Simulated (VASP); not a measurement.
A run of VASP 6.6.1 is set up as follows.

Contents of INCAR:

```
PREC = Accurate ; ENCUT = 520
EDIFF = 1E-6 ; ISMEAR = 0
SIGMA = 0.01 ; LREAL = False
LASPH = True ; NELM = 100
ALGO = Normal ; ISIF = 2
LWAVE = False ; LCHARG = False
GGA = PE ; NBANDS = 24
```

KPOINTS

```
Automatic mesh
0
Gamma
  6 6 6
```

Contents of POSCAR:

```
KRbF2
1.0
    1.9722541339      1.1386814551      6.4568494599
   -1.9722541339      1.1386814551      6.4568494599
    0.0000000000     -2.2773629103      6.4568494599
K Rb F
1 1 2
Direct
    1.0000000000      0.0000000000      0.0000000000
    0.5000000000      0.5000000000      0.5000000000
    0.2543184339      0.2543184339      0.2543184339
    0.7456815661      0.7456815661      0.7456815661
```

Potentials or basis: VASP PAW PBE potentials, release 64 (K_sv, Rb_sv, F).

The run is started by

```bash
$ cat potpaw_PBE.64/K_sv/POTCAR potpaw_PBE.64/Rb_sv/POTCAR potpaw_PBE.64/F/POTCAR > POTCAR
$ mpirun -np 1 vasp_std > vasp.out
```

(1) Estimate the band gap on the k mesh.

(2) Predict the pressure.

Answers

(1) 5.71 eV.

(2) 0.0 GPa.

Run time: the PBE single point behind this (4 atoms in its input) took 3.6 min on one MPI rank of Intel Xeon Platinum 8375C (Ice Lake). The host was shared with other jobs, which can slow a run.
